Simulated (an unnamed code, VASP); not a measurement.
# LaO2F2: VASP beside the unnamed code

```
La O F
1.0
     5.84119    0.00000    0.00000
     0.00000    5.84119    0.00000
     0.00000    0.00000    3.77297
La O F
2 4 4
Direct
  0.00000 0.00000 0.00000
  0.50000 0.50000 0.00000
  0.42111 0.92111 0.00000
  0.07889 0.42111 0.00000
  0.57889 0.07889 0.00000
  0.92111 0.57889 0.00000
  0.22866 0.72866 0.50000
  0.27134 0.22866 0.50000
  0.77134 0.27134 0.50000
  0.72866 0.77134 0.50000
```

Change from the starting cell: species swapped into the MgSc2Ga2 type (P4/mbm, No. 127).

Alike in both runs: functional PBE; k mesh 6 × 6 × 10; occupations gaussian, width 0.1 eV; no spin polarisation.

The unnamed code relaxed the structure, and its values are those at the end. VASP's run is a single point on that final structure, the one shown.

```csv
,VASP,unnamed code
version,VASP 6.6.1,unnamed code
potentials or method,"VASP PAW PBE potentials, release 64 (La, O, F)","scalar-relativistic, plane waves, PAW"
plane-wave cutoff (eV),520,420
valence electrons in the cell,74,74
```

```csv
,VASP,unnamed code,unnamed code less VASP
gap on the k mesh at the Fermi level (eV),none,none,-
pressure (GPa),0.1,0.0,-0.10
rms of the force components (eV/Å),0.190,0.003,-0.1866
```

A gap of «none» marks a metal or a gap that the smearing closes. One of these differences is far larger than is usual between the two programs; its cause wasn't traced. With one functional, cell and mesh, what is left measures potentials, basis and numerics.

Neither program's run includes spin-orbit coupling.

Time and hardware:

|  | VASP | unnamed code |
| --- | --- | --- |
| wall time | not given | 52 s |
| run on | 1 core | 1 thread |
| processor | Intel Xeon 6975P-C (Granite Rapids) | AMD EPYC 7R43 (Zen 3) |
| launch command | `mpirun -np 1 vasp_std > vasp.out` | `dft run input.yaml --threads 1 --pin off --max-ram 2560MiB --backend cpu --events-out ev --progress --plain --runs-dir out` |

Each time is that of a single run on a host shared with other jobs, which can slow it. The unnamed code's time covers its whole relaxation, of 2 steps. The unnamed code was a development build. These times show the scale of the cost.
